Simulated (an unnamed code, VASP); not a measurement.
# Ta2N in VASP and in the unnamed code

```
Ta N
1.0
     3.11286    0.00000    0.00000
    -1.55643    2.69582    0.00000
     0.00000    0.00000    4.86984
Ta N
2 1
Direct
  0.66667 0.33333 0.74529
  0.31765 0.65427 0.25348
  0.00000 0.00000 0.00000
```

Change from the starting cell: one atom moved.

Alike in both runs: task single point; functional PBE; k mesh 15 × 15 × 8; occupations gaussian, width 0.1 eV; no spin polarisation.

```csv
,VASP,unnamed code
version,VASP 6.6.1,unnamed code
potentials or method,"VASP PAW PBE potentials, release 64 (Ta_pv, N)","scalar-relativistic, plane waves, PAW"
plane-wave cutoff (eV),520,420
valence electrons in the cell,27,31
```

VASP gave:

- gap on the k mesh at the Fermi level (eV): none
- pressure (GPa): -0.7
- traceless stress, the component that is largest in VASP (GPa): 0.63
- rms of the force components (eV/Å): 0.135

Question: Which values does the unnamed code return?

Answer: gap on the k mesh at the Fermi level (eV): none; pressure (GPa): -1.1; traceless stress, the component that is largest in VASP (GPa): 0.62; rms of the force components (eV/Å): 0.130.

Atom by atom the forces differ by 0.022 eV/Å (rms over components). A gap of «none» marks a metal or a gap that the smearing closes. The functional is the same, so the differences come from potentials, cutoffs and numerics. VASP's potentials hold 27 valence electrons a cell and the unnamed code's 31, so a difference there can come from the potentials and not from the codes.

Spin-orbit coupling is off throughout.
